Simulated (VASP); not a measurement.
# In3Cu (Pm-3m) in VASP: relaxation of cell and atoms with LDA

Aim: the relaxation of cell and atoms of In3Cu with LDA.

Program: VASP 6.6.1. These are calculated values, not measurements. Logs are shortened: lines on timing, memory, paths and dates and some standing lists are left out, and cuts for length are marked.

## (1) The cell of the first run

The structure is cubic, space group Pm-3m (No. 221). The conventional cell has a = 4.331 Å, b = 4.331 Å, c = 4.331 Å, α = 90.00°, β = 90.00°, γ = 90.00°. In (site symmetry 4/mmm) has 8 In at 3.06 Å and 4 Cu at 3.06 Å within 4.0 Å. Cu (site symmetry m-3m) has 12 In at 3.06 Å within 4.0 Å.

## (2) Relaxation of cell and atoms, LDA

The input, INCAR:

```
SYSTEM = In3Cu
  ALGO = Fast
  EDIFF = 1E-6
  EDIFFG = -0.005
  ENCUT = 600
  IBRION = 2
  ISIF = 3
  ISMEAR = 0
  LASPH = .TRUE.
  LCHARG = .FALSE.
  LREAL = .FALSE.
  LWAVE = .FALSE.
  NELM = 60
  NSW = 100
  PREC = Accurate
  SIGMA = 0.1
```

The input, KPOINTS:

```
k-points
0
G
  10 10 10
  0 0 0
```

The input, POSCAR:

```
In3Cu
1.0
    4.3311027024      0.0000000000      0.0000000000
    0.0000000000      4.3311027024      0.0000000000
    0.0000000000      0.0000000000      4.3311027024
In Cu
3 1
Direct
    0.0000000000      0.5000000000      0.5000000000
    0.5000000000      0.0000000000      0.5000000000
    0.5000000000      0.5000000000      0.0000000000
    0.0000000000      0.0000000000      0.0000000000
```

Potentials or basis: VASP PAW LDA potentials, release 64 (In_d, Cu).

Launch:

```
> cat potpaw_LDA.64/In_d/POTCAR potpaw_LDA.64/Cu/POTCAR > POTCAR
> mpirun -np 1 vasp_std > vasp.out
```

OUTCAR:

```text
SYSTEM = In3Cu
   EDIFF = 1E-6
   EDIFFG = -0.005
   ENCUT = 600
   IBRION = 2
   ISIF = 3
   ISMEAR = 0
   LASPH = .TRUE.
   LREAL = .FALSE.
   NELM = 60
   NSW = 100
   PREC = Accurate

 ion  position               nearest neighbor table
   1  0.000  0.500  0.500-   2 3.06   3 3.06   4 3.06   3 3.06   4 3.06   2 3.06   4 3.06   4 3.06
                             2 3.06   3 3.06   3 3.06   2 3.06
   2  0.500  0.000  0.500-   1 3.06   3 3.06   4 3.06   3 3.06   4 3.06   1 3.06   3 3.06   3 3.06
                             1 3.06   4 3.06   4 3.06   1 3.06
   3  0.500  0.500  0.000-   1 3.06   2 3.06   4 3.06   1 3.06   2 3.06   2 3.06   4 3.06   2 3.06
                             1 3.06   4 3.06   1 3.06   4 3.06
   4  0.000  0.000  0.000-   1 3.06   2 3.06   3 3.06   1 3.06   2 3.06   1 3.06   3 3.06   1 3.06
                             2 3.06   3 3.06   2 3.06   3 3.06

  LATTYP: Found a simple cubic cell.
 ALAT       =     4.3311027024

  Lattice vectors:

 A1 = (   4.3311027024,   0.0000000000,   0.0000000000)
 A2 = (   0.0000000000,   4.3311027024,   0.0000000000)
 A3 = (   0.0000000000,   0.0000000000,   4.3311027024)

Analysis of symmetry for initial positions (statically):
=====================================================================
 Subroutine PRICEL returns:
 Original cell was already a primitive cell.

 Routine SETGRP: Setting up the symmetry group for a
 simple cubic supercell.

 Subroutine GETGRP returns: Found 48 space group operations
 (whereof 48 operations were pure point group operations)
 out of a pool of 48 trial point group operations.

The static configuration has the point symmetry O_h .

Analysis of symmetry for dynamics (positions and initial velocities):
=====================================================================
 Subroutine PRICEL returns:
 Original cell was already a primitive cell.

 Routine SETGRP: Setting up the symmetry group for a
 simple cubic supercell.

 Subroutine GETGRP returns: Found 48 space group operations
 (whereof 48 operations were pure point group operations)
 out of a pool of 48 trial point group operations.

The dynamic configuration has the point symmetry O_h .

 Subroutine INISYM returns: Found 48 space group operations
 (whereof 48 operations are pure point group operations),
 and found     1 'primitive' translations

----------------------------------------------------------------------------------------

                                     Primitive cell

  volume of cell :      81.2448

  direct lattice vectors                    reciprocal lattice vectors
     4.331102702  0.000000000  0.000000000     0.230888083  0.000000000  0.000000000
     0.000000000  4.331102702  0.000000000     0.000000000  0.230888083  0.000000000
     0.000000000  0.000000000  4.331102702     0.000000000  0.000000000  0.230888083

  length of vectors
     4.331102702  4.331102702  4.331102702     0.230888083  0.230888083  0.230888083

  position of ions in fractional coordinates (direct lattice)
     0.000000000  0.500000000  0.500000000
     0.500000000  0.000000000  0.500000000
     0.500000000  0.500000000  0.000000000
     0.000000000  0.000000000  0.000000000

  ion indices of the primitive-cell ions
   primitive index   ion index
                 1           1
                 2           2
                 3           3
                 4           4

----------------------------------------------------------------------------------------

 KPOINTS: k-points

Automatic generation of k-mesh.
 Grid dimensions read from file:
 generate k-points for:   10   10   10

 Generating k-lattice:
[... 68 lines left out ...]
   ISIF   =      3    stress and relaxation
   ISYM   =      2    0-nonsym 1-usesym 2-fastsym
   POTIM  = 0.5000    time-step for ionic-motion
   TEBEG  =    0.0;   TEEND  =   0.0 temperature during run
   PSTRESS=    0.0 pullay stress
   NELECT =      50.0000    total number of electrons
   NUPDOWN=      -1.0000    fix difference up-down
   EMIN   =  10.00;   EMAX   =-10.00  energy-range for DOS
   EFERMI =   0.00;   METHOD = LEGACY
   ISMEAR =     0;   SIGMA  =   0.10  broadening in eV -4-tet -1-fermi 0-gaus
   EFERMI_NEDOS =   21; number of points for ismear=-14 and -15
   IALGO  =     68    algorithm
   IMIX   =      4    mixing-type and parameters
     AMIX     =   0.40;   BMIX     =  1.00
     AMIX_MAG =   1.60;   BMIX_MAG =  1.00
  volume/ion in A,a.u.               =      20.31       137.07
  Fermi-wavevector in a.u.,A,eV,Ry     =   1.392514  2.631471 26.383006  1.939096
  Thomas-Fermi vector in A             =   2.516250
   LORBIT       =      0    0 simple, 1 ext, 2 COOP (PROOUT), +10 PAW based schemes
   GGA     = CA    functional components
   LHFCALC =     F    Hartree Fock is set to
   AEXX    =    0.0000 exact exchange contribution
   IVDW    =     0    specifies the selected vdW correction
   LEPSILON=     F    determine dielectric tensor
   LRPA    =     F    only Hartree local field effects (RPA)
 conjugate gradient relaxation of ions
 non-spin polarized calculation
 RMM-DIIS sequential band-by-band and
 Gauss-broadening in eV      SIGMA  =   0.10
  energy-cutoff  :      600.00
  volume of cell :       81.24
 maximum number of plane-waves:      2800
 NGX is ok and might be reduce to    36

--------------------------------------- Ionic step        1  -------------------------------------------

 number of electron      49.9999986 magnetization

 Free energy of the ion-electron system (eV)
  ---------------------------------------------------
  ext. energy  EPLUGINS =         0.00000000
  ---------------------------------------------------
  free energy    TOTEN  =       -13.62147277 eV

  energy without entropy =      -13.61284378  energy(sigma->0) =      -13.61715828

------------------------ aborting loop because EDIFF is reached ----------------------------------------

  FORCE on cell =-STRESS in cart. coord.  units (eV):
  Direction    XX          YY          ZZ          XY          YZ          ZX
  --------------------------------------------------------------------------------------
  -------------------------------------------------------------------------------------
  Total        0.0614640      0.0614640      0.0614640     -0.0000000     -0.0000000      0.0000000
  in kB        1.2120933      1.2120933      1.2120933     -0.0000000     -0.0000000      0.0000000
  external PRESSURE =       1.2120933 kB  Pullay stress =       0.0000000 kB

 VOLUME and BASIS-vectors are now :
 -----------------------------------------------------------------------------
  energy-cutoff  :      600.00
  volume of cell :       81.24
      direct lattice vectors                 reciprocal lattice vectors
     4.331102702  0.000000000  0.000000000     0.230888083  0.000000000  0.000000000
     0.000000000  4.331102702  0.000000000     0.000000000  0.230888083  0.000000000
     0.000000000  0.000000000  4.331102702     0.000000000  0.000000000  0.230888083

 POSITION                                       TOTAL-FORCE (eV/Angst)
 -----------------------------------------------------------------------------------
      0.00000      2.16555      2.16555         0.000000      0.000000      0.000000
      2.16555      0.00000      2.16555         0.000000      0.000000      0.000000
      2.16555      2.16555      0.00000         0.000000      0.000000      0.000000
      0.00000      0.00000      0.00000         0.000000      0.000000      0.000000
 -----------------------------------------------------------------------------------
    total drift:                                0.000000      0.000000      0.000000

  FREE ENERGIE OF THE ION-ELECTRON SYSTEM (eV)
  ---------------------------------------------------
  free  energy   TOTEN  =       -13.6214727741 eV

  energy  without entropy=      -13.6128437775  energy(sigma->0) =      -13.61715828

--------------------------------------- Ionic step        2  -------------------------------------------

 number of electron      49.9999984 magnetization

 Free energy of the ion-electron system (eV)
  ---------------------------------------------------
  ext. energy  EPLUGINS =         0.00000000
  ---------------------------------------------------
  free energy    TOTEN  =       -13.62157828 eV

  energy without entropy =      -13.61302454  energy(sigma->0) =      -13.61730141

 E-fermi :   8.5098     XC(G=0): -11.4226

 val. band max:        8.4942049286   @ k =   0.4000   0.4000   0.1000
 cond. band min:       8.5619634149   @ k =   0.3000   0.3000   0.0000
 fundamental gap:      0.0677584863
 Fermi energy:         8.5098172995

 k-point     1 :       0.0000    0.0000    0.0000
  band No.  band energies     occupation
      1      -6.6304      2.00000
      2      -6.5949      2.00000
      3      -6.5949      2.00000
      4      -6.5949      2.00000
      5      -6.3153      2.00000
      6      -6.3153      2.00000
[... 781 lines left out ...]
     29      12.8980      0.00000
     30      13.3660      0.00000

 [... further k-points ...]

------------------------ aborting loop because EDIFF is reached ----------------------------------------

  FORCE on cell =-STRESS in cart. coord.  units (eV):
  Direction    XX          YY          ZZ          XY          YZ          ZX
  --------------------------------------------------------------------------------------
  -------------------------------------------------------------------------------------
  Total        0.0152604      0.0152604      0.0152604      0.0000000     -0.0000000      0.0000000
  in kB        0.3002720      0.3002720      0.3002720      0.0000000     -0.0000000      0.0000000
  external PRESSURE =       0.3002720 kB  Pullay stress =       0.0000000 kB

 VOLUME and BASIS-vectors are now :
 -----------------------------------------------------------------------------
  energy-cutoff  :      600.00
  volume of cell :       81.43
      direct lattice vectors                 reciprocal lattice vectors
     4.334313335 -0.000000000  0.000000000     0.230717053  0.000000000 -0.000000000
    -0.000000000  4.334313335  0.000000000     0.000000000  0.230717053  0.000000000
     0.000000000 -0.000000000  4.334313335    -0.000000000 -0.000000000  0.230717053

 POSITION                                       TOTAL-FORCE (eV/Angst)
 -----------------------------------------------------------------------------------
      0.00000      2.16716      2.16716        -0.000000      0.000000     -0.000000
      2.16716     -0.00000      2.16716         0.000000     -0.000000     -0.000000
      2.16716      2.16716      0.00000        -0.000000      0.000000     -0.000000
      0.00000      0.00000      0.00000         0.000000      0.000000      0.000000
 -----------------------------------------------------------------------------------
    total drift:                                0.000000      0.000000      0.000000

  FREE ENERGIE OF THE ION-ELECTRON SYSTEM (eV)
  ---------------------------------------------------
  free  energy   TOTEN  =       -13.6215782761 eV

  energy  without entropy=      -13.6130245391  energy(sigma->0) =      -13.61730141

 reached required accuracy - stopping structural energy minimisation
```

Run time: 2.3 min. Hardware: 1 thread of Intel Xeon 8481C, shared host; peak memory 0.28 GiB.

What came out:

| Quantity | Value |
| --- | --- |
| Free energy | -13.6216 eV |
| Relaxed volume | 20.36 Å³/atom |
| Relaxed cell | a = 4.334 Å, b = 4.334 Å, c = 4.334 Å, α = 90.00°, β = 90.00°, γ = 90.00° |
| Space group after relaxing (to 0.1 Å) | Pm-3m (No. 221) |
| Energy gained by relaxing | 0.0 meV/atom |
| Ionic steps | 2 |
| Pressure after relaxing | 0.0 GPa |
| Band gap on the k mesh | zero (bands 25 and 26 overlap by 4.46 eV) |

The path:
```
step  energy change (eV)  largest force (eV/Å)  pressure (GPa)  volume (Å³)
   1              0.0000                0.0000            0.12        81.24
   2             -0.0001                0.0000            0.03        81.43
```

Final structure:
```cif
data_structure
_symmetry_space_group_name_H-M 'P 1'
_symmetry_Int_Tables_number 1
_cell_length_a 4.3343
_cell_length_b 4.3343
_cell_length_c 4.3343
_cell_angle_alpha 90.000
_cell_angle_beta 90.000
_cell_angle_gamma 90.000
_cell_volume 81.43
loop_
_atom_site_label
_atom_site_type_symbol
_atom_site_fract_x
_atom_site_fract_y
_atom_site_fract_z
_atom_site_occupancy
In1 In 0.00000 0.50000 0.50000 1
In2 In 0.50000 0.00000 0.50000 1
In3 In 0.50000 0.50000 0.00000 1
Cu1 Cu 0.00000 0.00000 0.00000 1
```

Levels at points of the mesh, in eV from the Fermi level:
| k point | band 21 | band 22 | band 23 | band 24 | band 25 | band 26 | band 27 | band 28 | band 29 | band 30 |
| --- | --- | --- | --- | --- | --- | --- | --- | --- | --- | --- |
| (0.00, 0.00, 0.00) | -2.72 | -2.13 | -2.13 | -2.13 | -0.48 | -0.48 | 0.70 | 5.34 | 5.34 | 5.34 |
| (0.50, 0.00, 0.00) | -2.73 | -2.70 | -0.37 | 0.45 | 0.45 | 1.10 | 1.10 | 1.24 | 2.40 | 2.69 |
| (0.50, 0.50, 0.00) | -2.95 | -2.69 | -2.58 | -2.45 | 2.47 | 2.56 | 3.11 | 3.11 | 3.29 | 3.29 |
| (0.50, 0.50, 0.50) | -3.29 | -3.29 | -2.66 | -2.66 | -1.99 | -1.99 | -1.99 | -1.24 | 10.44 | 10.61 |

Caveat: spin-orbit coupling is left out, which moves the levels of the heavy elements.

The gap in the log of VASP goes by the Fermi energy; the results here count the filled bands.